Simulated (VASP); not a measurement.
# BiO4 (I-43m) in VASP: single point with PBE

Aim: the single point of BiO4 with PBE.

All numbers are computed with VASP 6.6.1; they aren't measurements. Logs are shortened: lines on timing, memory, paths and dates and some standing lists are left out, and cuts for length are marked.

## 1. The cell of the first run

It takes space group I-43m (No. 217, cubic). Conventional cell: a = 5.103 Å, b = 5.103 Å, c = 5.103 Å, α = 90.00°, β = 90.00°, γ = 90.00°. Within 2.9 Å of Bi (site symmetry -43m) lie 8 O at 2.20 to 2.22 Å. Within 2.9 Å of O (site symmetry 3m) lie 2 Bi at 2.20 to 2.22 Å and 6 O at 2.55 Å.

## 2. Single point, PBE

File INCAR:

```
  ALGO = Normal
  EDIFF = 1E-6
  ENCUT = 600
  GGA = PE
  GGA_COMPAT = F
  ISIF = 2
  ISMEAR = 0
  LASPH = T
  LCHARG = T
  LELF = T
  LREAL = F
  LVHAR = T
  LWAVE = F
  NBANDS = 28
  NELM = 120
  PREC = Accurate
  SIGMA = 0.2
```

File KPOINTS:

```
k-points
0
Gamma
  5 5 5
```

File POSCAR:

```
BiO4
1.0
   -2.5514816278      2.5514816278      2.5514816278
    2.5514816278     -2.5514816278      2.5514816278
    2.5514816278      2.5514816278     -2.5514816278
Bi O
1 4
Direct
    0.0000000000      0.0000000000      0.0000000000
    0.4981810070      0.4981810070      0.4981810070
    0.0000000000      0.5018189930      0.0000000000
    0.0000000000      0.0000000000      0.5018189930
    0.5018189930      0.0000000000      0.0000000000
```

Potentials or basis: VASP PAW PBE potentials, release 64 (Bi_d, O).

Launch:

```sh
> cat potpaw_PBE.64/Bi_d/POTCAR potpaw_PBE.64/O/POTCAR > POTCAR
> mpirun -np 1 vasp_std > vasp.out
```

OUTCAR:

```text
EDIFF = 1E-6
   ENCUT = 600
   GGA = PE
   ISIF = 2
   ISMEAR = 0
   LASPH = T
   LREAL = F
   NELM = 120
   PREC = Accurate

 ion  position               nearest neighbor table
   1  0.000  0.000  0.000-   2 2.20   3 2.20   4 2.20   5 2.20   3 2.22   4 2.22   5 2.22   2 2.22

   2  0.498  0.498  0.498-   1 2.20   1 2.22
   3  0.000  0.502  0.000-   1 2.20   1 2.22
   4  0.000  0.000  0.502-   1 2.20   1 2.22
   5  0.502  0.000  0.000-   1 2.20   1 2.22

  LATTYP: Found a body centered cubic cell.
 ALAT       =     5.1029632556

  Lattice vectors:

 A1 = (  -2.5514816278,   2.5514816278,   2.5514816278)
 A2 = (   2.5514816278,  -2.5514816278,   2.5514816278)
 A3 = (   2.5514816278,   2.5514816278,  -2.5514816278)

Analysis of symmetry for initial positions (statically):
=====================================================================
 Subroutine PRICEL returns:
 Original cell was already a primitive cell.

 Routine SETGRP: Setting up the symmetry group for a
 body centered cubic supercell.

 Subroutine GETGRP returns: Found 24 space group operations
 (whereof 24 operations were pure point group operations)
 out of a pool of 48 trial point group operations.

The static configuration has the point symmetry T_d .

Analysis of symmetry for dynamics (positions and initial velocities):
=====================================================================
 Subroutine PRICEL returns:
 Original cell was already a primitive cell.

 Routine SETGRP: Setting up the symmetry group for a
 body centered cubic supercell.

 Subroutine GETGRP returns: Found 24 space group operations
 (whereof 24 operations were pure point group operations)
 out of a pool of 48 trial point group operations.

The dynamic configuration has the point symmetry T_d .

 Subroutine INISYM returns: Found 24 space group operations
 (whereof 24 operations are pure point group operations),
 and found     1 'primitive' translations

----------------------------------------------------------------------------------------

                                     Primitive cell

  volume of cell :      66.4412

  direct lattice vectors                    reciprocal lattice vectors
    -2.551481628  2.551481628  2.551481628     0.000000000  0.195964570  0.195964570
[... 76 lines left out ...]
   NELM   =    120;   NELMIN=  2; NELMDL= -5     # of ELM steps
   EDIFF  = 0.1E-05   stopping-criterion for ELM
   LREAL  =      F    real-space projection
   EDIFFG = 0.1E-04   stopping-criterion for IOM
   NSW    =      0    number of steps for IOM
   IBRION =     -1    ionic relax: 0-MD 1-quasi-New 2-CG
   NFREE  =      0    steps in history (QN), initial steepest desc. (CG)
   ISIF   =      2    stress and relaxation
   ISYM   =      2    0-nonsym 1-usesym 2-fastsym
   POTIM  = 0.5000    time-step for ionic-motion
   TEBEG  =    0.0;   TEEND  =   0.0 temperature during run
   PSTRESS=    0.0 pullay stress
   NELECT =      39.0000    total number of electrons
   NUPDOWN=      -1.0000    fix difference up-down
   EMIN   =  10.00;   EMAX   =-10.00  energy-range for DOS
   EFERMI =   0.00;   METHOD = LEGACY
   ISMEAR =     0;   SIGMA  =   0.20  broadening in eV -4-tet -1-fermi 0-gaus
   EFERMI_NEDOS =   21; number of points for ismear=-14 and -15
   IALGO  =     38    algorithm
   IMIX   =      4    mixing-type and parameters
     AMIX     =   0.40;   BMIX     =  1.00
     AMIX_MAG =   1.60;   BMIX_MAG =  1.00
  volume/ion in A,a.u.               =      13.29        89.67
  Fermi-wavevector in a.u.,A,eV,Ry     =   1.370726  2.590296 25.563840  1.878889
  Thomas-Fermi vector in A             =   2.496486
   LORBIT       =      0    0 simple, 1 ext, 2 COOP (PROOUT), +10 PAW based schemes
   GGA     = PE    functional components
   LHFCALC =     F    Hartree Fock is set to
   AEXX    =    0.0000 exact exchange contribution
   IVDW    =     0    specifies the selected vdW correction
   LEPSILON=     F    determine dielectric tensor
   LRPA    =     F    only Hartree local field effects (RPA)
 non-spin polarized calculation
 Gauss-broadening in eV      SIGMA  =   0.20
  energy-cutoff  :      600.00
  volume of cell :       66.44
 maximum number of plane-waves:      2234
   NGX = 17   NGY = 17   NGZ = 17

 number of electron      39.0000004 magnetization

 Free energy of the ion-electron system (eV)
  ---------------------------------------------------
  ext. energy  EPLUGINS =         0.00000000
  ---------------------------------------------------
  free energy    TOTEN  =       -21.33406310 eV

  energy without entropy =      -21.20473707  energy(sigma->0) =      -21.26940009

 E-fermi :   2.5273     XC(G=0): -10.2523

 val. band max:        2.4860760903   @ k =   0.4000   0.2000   0.0000
 cond. band min:       2.5700918503   @ k =   0.2000   0.2000   0.0000
 fundamental gap:      0.0840157599
 Fermi energy:         2.5272948777

 k-point     1 :       0.0000    0.0000    0.0000
  band No.  band energies     occupation
      1     -19.6348      2.00000
      2     -19.6348      2.00000
      3     -19.6348      2.00000
      4     -19.2641      2.00000
      5     -19.2641      2.00000
      6     -16.3584      2.00000
[... 299 lines left out ...]
     27      15.5548      0.00000
     28      17.5372      0.00000

------------------------ aborting loop because EDIFF is reached ----------------------------------------

  FORCE on cell =-STRESS in cart. coord.  units (eV):
  Direction    XX          YY          ZZ          XY          YZ          ZX
  --------------------------------------------------------------------------------------
  -------------------------------------------------------------------------------------
  Total        0.2098562      0.2098562      0.2098562     -0.0000000     -0.0000000      0.0000000
  in kB        5.0605193      5.0605193      5.0605193     -0.0000000     -0.0000000      0.0000000
  external PRESSURE =       5.0605193 kB  Pullay stress =       0.0000000 kB

 VOLUME and BASIS-vectors are now :
 -----------------------------------------------------------------------------
  energy-cutoff  :      600.00
  volume of cell :       66.44
      direct lattice vectors                 reciprocal lattice vectors
    -2.551481628  2.551481628  2.551481628     0.000000000  0.195964570  0.195964570
     2.551481628 -2.551481628  2.551481628     0.195964570  0.000000000  0.195964570
     2.551481628  2.551481628 -2.551481628     0.195964570  0.195964570  0.000000000

 POSITION                                       TOTAL-FORCE (eV/Angst)
 -----------------------------------------------------------------------------------
      0.00000      0.00000      0.00000         0.000000     -0.000000     -0.000000
      1.27110      1.27110      1.27110         0.014417      0.014417      0.014417
      1.28038     -1.28038      1.28038        -0.014417      0.014417     -0.014417
      1.28038      1.28038     -1.28038        -0.014417     -0.014417      0.014417
     -1.28038      1.28038      1.28038         0.014417     -0.014417     -0.014417
 -----------------------------------------------------------------------------------
    total drift:                               -0.000001     -0.000001     -0.000002

  FREE ENERGIE OF THE ION-ELECTRON SYSTEM (eV)
  ---------------------------------------------------
  free  energy   TOTEN  =       -21.3340631027 eV

  energy  without entropy=      -21.2047370697  energy(sigma->0) =      -21.26940009
```

OSZICAR:

```text
N       E                     dE             d eps       ncg     rms          rms(c)
DAV:   1     0.438514822027E+03    0.43851E+03   -0.21942E+04   560   0.174E+03
DAV:   2     0.205415194094E+02   -0.41797E+03   -0.40210E+03   652   0.462E+02
DAV:   3    -0.218645263240E+02   -0.42406E+02   -0.41334E+02   632   0.148E+02
DAV:   4    -0.234138291973E+02   -0.15493E+01   -0.15413E+01   644   0.303E+01
DAV:   5    -0.234586132131E+02   -0.44784E-01   -0.44777E-01   676   0.523E+00    0.804E+00
DAV:   6    -0.213242404025E+02    0.21344E+01   -0.59082E+00   792   0.385E+01    0.227E+00
DAV:   7    -0.213378738041E+02   -0.13633E-01   -0.51583E-01   580   0.421E+00    0.147E+00
DAV:   8    -0.213372503854E+02    0.62342E-03   -0.88761E-02   592   0.258E+00    0.440E-01
DAV:   9    -0.213336661967E+02    0.35842E-02   -0.20862E-02   736   0.139E+00    0.164E-01
DAV:  10    -0.213340374391E+02   -0.37124E-03   -0.14866E-03   568   0.345E-01    0.492E-02
DAV:  11    -0.213340618539E+02   -0.24415E-04   -0.18769E-04   732   0.132E-01    0.602E-03
DAV:  12    -0.213340631006E+02   -0.12467E-05   -0.13085E-05   572   0.338E-02    0.341E-03
DAV:  13    -0.213340631027E+02   -0.21137E-08   -0.12853E-06   456   0.141E-02
   1 F= -.21334063E+02 E0= -.21269400E+02  d E =-.129326E+00
```

stdout:

```text
POSCAR found type information on POSCAR BiO
 POSCAR found :  2 types and       5 ions
 scaLAPACK will be used
 LDA part: xc-table for (Slater+PW92), standard interpolation
 POSCAR, INCAR and KPOINTS ok, starting setup
 FFT: planning ... GRIDC
 FFT: planning ... GRID_SOFT
 FFT: planning ... GRID
 WAVECAR not read
 entering main loop
```

It took 22 s on 1 thread of Intel Xeon 8481C, shared host; peak memory 0.21 GiB.

What came out:

| Quantity | Value |
| --- | --- |
| Free energy | -21.3341 eV |
| Pressure | 0.5 GPa |
| Largest force | 0.025 eV/Å |
| Band gap on the k mesh | zero (an odd number of electrons rules out a gap without spin polarisation) |

Forces in eV/Å, atoms in the order of the input:
```
Bi   0.000  0.000  0.000
O    0.014  0.014  0.014
O   -0.014  0.014 -0.014
O   -0.014 -0.014  0.014
O    0.014 -0.014 -0.014
```

Levels at points of the mesh, in eV from the Fermi level:
| k point | band 15 | band 16 | band 17 | band 18 | band 19 | band 20 | band 21 | band 22 | band 23 | band 24 |
| --- | --- | --- | --- | --- | --- | --- | --- | --- | --- | --- |
| (0.00, 0.00, 0.00) | -2.71 | -2.71 | -0.95 | -0.28 | -0.28 | -0.28 | 0.89 | 0.89 | 9.36 | 10.68 |

Caveat: spin-orbit coupling is left out, which moves the levels of the heavy elements; an odd number of electrons without spin polarisation forces a metal; a magnetic or distorted state may lie lower.

The gap in the log of VASP goes by the Fermi energy; the results here count the filled bands.